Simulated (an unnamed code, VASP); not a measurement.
PtS2 in VASP and in the unnamed code

```
CELL_PARAMETERS angstrom
3.57161 0.00000 0.00000
-1.78581 3.09311 0.00000
0.00000 0.00000 58.80892
ATOMIC_POSITIONS crystal
S 0.66667 0.33333 0.35908
S 0.33333 0.66667 0.40055
S 0.66667 0.33333 0.43947
S 0.33333 0.66667 0.48072
S 0.66667 0.33333 0.51928
S 0.33333 0.66667 0.56053
S 0.66667 0.33333 0.59945
S 0.33333 0.66667 0.64092
Pt 0.00000 0.00000 0.38009
Pt 0.00000 0.00000 0.46010
Pt 0.00000 0.00000 0.53990
Pt 0.00000 0.00000 0.61991
```

Alike in both runs: functional PBE; dispersion D3(BJ); k mesh 12 × 12 × 1; occupations gaussian, width 0.02 eV; no spin polarisation.

The unnamed code relaxed the structure, and its values are those at the end. VASP's run is a single point on that final structure, the one shown.

|  | VASP | unnamed code |
| --- | --- | --- |
| version | VASP 6.6.1 | unnamed code |
| potentials or method | VASP PAW PBE potentials, release 64 (S, Pt) | scalar-relativistic, plane waves, PAW |
| plane-wave cutoff (eV) | 520 | 420 |
| valence electrons in the cell | 88 | 120 |

```csv
,VASP,unnamed code,unnamed code less VASP
gap on the k mesh at the Fermi level (eV),0.51,0.50,-0.005
least direct gap on the mesh (eV),0.99,0.99,-0.003
rms of the force components (eV/Å),0.019,0.000,-0.0189
```

VASP's potentials hold 88 valence electrons a cell and the unnamed code's 120, so a difference there can come from the potentials and not from the codes. The unnamed code's warnings: xc potential rough in thin density.

Spin-orbit coupling is off throughout.

Cost of the runs:

|  | VASP | unnamed code |
| --- | --- | --- |
| wall time | not given | 202 s |
| run on | 1 core | 4 threads |
| processor | Intel Xeon 6975P-C (Granite Rapids) | Intel Xeon at 2.7 GHz |
| launch command | `mpirun -np 1 vasp_std > vasp.out` | `dft run input.yaml --threads 4 --pin off --max-ram 10240MiB --backend cpu --events-out ev --progress --plain --runs-dir out` |

Each time is that of a single run on a shared host, so it is rough. The unnamed code's time covers its whole relaxation, of 6 steps. The unnamed code was a development build.
